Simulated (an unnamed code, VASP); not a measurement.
## Two plane-wave programs on Sn

Contents of INCAR:

```
SYSTEM = Sn
PREC     = Accurate       ! precision mode
ENCUT    = 500            ! plane-wave cutoff, eV
EDIFF    = 1E-7           ! SCF threshold, eV
ISMEAR   = 0              ! smearing method
SIGMA    = 0.1            ! smearing width, eV
LREAL    = .FALSE.        ! projectors in reciprocal space
LASPH    = .TRUE.         ! aspherical terms in the spheres
NELM     = 120            ! most SCF steps
ALGO     = Normal         ! electronic algorithm
ISIF     = 3              ! what is computed and relaxed
LWAVE    = .FALSE.        ! write WAVECAR
LCHARG   = .FALSE.        ! write CHGCAR
GGA      = PE             ! functional
IBRION   = 2              ! ionic algorithm
NSW      = 80             ! ionic steps
EDIFFG   = -0.05          ! ionic threshold
GGA_COMPAT= .FALSE.      
NELMIN   = 4
```

The input KPOINTS:

```
regular mesh
0
G
  8 8 8
  0 0 0
```

File POSCAR:

```
Sn
1.0
    0.0000000000      1.9166499790      1.9166499790
    1.9166499790      0.0000000000      1.9166499790
    1.9166499790      1.9166499790      0.0000000000
Sn
1
Direct
    0.0000000000      0.0000000000      0.0000000000
```

Input for the unnamed code:

```yaml
crystal:
  lattice:
    - [0.0, 1.916649979, 1.916649979]
    - [1.916649979, 0.0, 1.916649979]
    - [1.916649979, 1.916649979, 0.0]
  atoms:
    - { symbol: Sn, position: [0.0, 0.0, 0.0] }
basis:
  ecutwfc: 420
kpoints:
  mp_grid: { grid: [8, 8, 8] }
hamiltonian:
  xc: pbe
scf:
  occupations: { method: gaussian, width: 0.1 }
output:
  forces: true
  stress: true
  eigenvalues: true
relax:
  adjacent_minimum: "off"
  f_tol: 0.05
  max_steps: 60
  cell: { stress_tol: 0.5 }
```

Alike in both runs: task relaxation of cell and atoms; functional PBE; k mesh 8 × 8 × 8; occupations gaussian, width 0.1 eV; no spin polarisation.

|  | VASP | unnamed code |
| --- | --- | --- |
| version | VASP 6.6.1 | unnamed code |
| potentials or method | VASP PAW PBE potentials, release 64 (Sn_d), cutoff 500 eV | scalar-relativistic, plane waves, PAW |
| valence electrons in the cell | 14 | 14 |

The unnamed code gave:

```
gap on the k mesh at the Fermi level, each at its own relaxed structure (eV) : none
relaxed volume (Å³/atom)                                                     : 28.02
relaxed cell length with the largest relative difference (Å)                 : 3.409
```

Q: Estimate VASP's values.

A: gap on the k mesh at the Fermi level, each at its own relaxed structure (eV): none; relaxed volume (Å³/atom): 27.56; relaxed cell length with the largest relative difference (Å): 3.391.

A gap of «none» marks a metal or a gap that the smearing closes.

Noted on VASP's run: the volume moved by over 15 %.

How long it took:

|  | unnamed code | VASP |
| --- | --- | --- |
| wall time | 5.5 s | not given |
| run on | 1 thread | 1 core |
| processor | Arm Neoverse V2 | Intel Xeon 6975P-C (Granite Rapids) |
| launch command | `dft run input.yaml --threads 1 --pin off --max-ram 2560MiB --backend cpu --events-out ev --progress --plain --runs-dir out` | `mpirun -np 1 vasp_std > vasp.out` |

Each run was timed once on a host shared with other jobs, which can slow it. The unnamed code's time covers its whole relaxation, of 10 steps. The unnamed code was a development build. These times show the scale of the cost.
